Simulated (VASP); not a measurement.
A run of VASP 6.6.1:

The input INCAR:

```
PREC = Accurate
ENCUT = 600
EDIFF = 1E-6
ISMEAR = 0
SIGMA = 0.02
LREAL = F
LASPH = T
NELM = 80
ALGO = Normal
ISIF = 3
LWAVE = F
LCHARG = F
GGA = PE
IBRION = 2
NSW = 100
EDIFFG = -0.01
```

File KPOINTS:

```
Automatic mesh
0
Gamma
  6 8 8
```

The input POSCAR:

```
CsB3C2
1.0
    5.0840124789      0.0000000000      0.0000000000
    0.0000000000      2.2518180756      4.7198156041
    0.0000000000     -2.2518180756      4.7198156041
Cs B C
1 3 2
Direct
    0.5000000000      0.0465638510      0.0465638510
    0.0000000000      0.4747350147      0.4747350147
    0.0000000000      0.9436274936      0.5871907957
    0.0000000000      0.5871907957      0.9436274936
    0.0000000000      0.6262760688      0.6262760688
    0.0000000000      0.3216067763      0.3216067763
```

Potentials or basis: VASP PAW PBE potentials, release 64 (Cs_sv, B, C).

Command:

```console
$ cat potpaw_PBE.64/Cs_sv/POTCAR potpaw_PBE.64/B/POTCAR potpaw_PBE.64/C/POTCAR > POTCAR
$ mpirun -np 1 vasp_std > vasp.out
```

Hardware: 1 thread of Intel Xeon 6975P-C, on a shared host.

How long does it take, and how much memory?

Run time: 17 min on 1 thread of Intel Xeon 6975P-C, on a shared host, peak memory 0.41 GiB. Counts: scf iterations 50, k points 84, ion steps 8.
